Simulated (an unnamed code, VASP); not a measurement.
## FeO: VASP beside the unnamed code

```
CELL_PARAMETERS angstrom
3.00230 0.00000 0.00000
0.00000 3.00230 0.00000
0.00000 0.00000 25.61475
ATOMIC_POSITIONS crystal
Fe 0.50000 0.50000 0.29701
Fe 0.00000 0.00000 0.36989
Fe 0.50000 0.50000 0.46228
Fe 0.00000 0.00000 0.53772
Fe 0.50000 0.50000 0.63011
Fe 0.00000 0.00000 0.70299
O 0.00000 0.00000 0.28779
O 0.50000 0.50000 0.37787
O 0.00000 0.00000 0.45559
O 0.50000 0.50000 0.54441
O 0.00000 0.00000 0.62213
O 0.50000 0.50000 0.71221
```

Alike in both runs: functional PBEsol; k mesh 12 × 12 × 1; occupations gaussian, width 0.1 eV; collinear spin.

The unnamed code relaxed the structure, and its values are those at the end. VASP's run is a single point on that final structure, the one shown.

```csv
,VASP,unnamed code
version,VASP 6.6.1,unnamed code
potentials or method,"VASP PAW PBE potentials, release 64 (Fe, O)","scalar-relativistic, plane waves, PAW"
plane-wave cutoff (eV),520,420
valence electrons in the cell,84,132
```

|  | VASP | unnamed code | unnamed code less VASP |
| --- | --- | --- | --- |
| gap on the k mesh at the Fermi level (eV) | none | none | - |
| rms of the force components (eV/Å) | 0.012 | 0.001 | -0.0110 |
| net moment per atom (μB) | 2.00 | 2.00 | 0.000 |
| size of the moment on the site where the two differ most (μB) | 3.55 | 3.33 | -0.219 |
| work function, face that differs most (eV) | 3.94 | 3.88 | -0.059 |

VASP's potentials were made for PBE, not for PBEsol. Site moments also hang on the region over which each program counts them. A gap of «none» marks a metal or a gap that the smearing closes. With one functional, cell and mesh, what is left measures potentials, basis and numerics. VASP's potentials hold 84 valence electrons a cell and the unnamed code's 132, so a difference there can come from the potentials and not from the codes. The unnamed code's warnings: saved state not lowest.
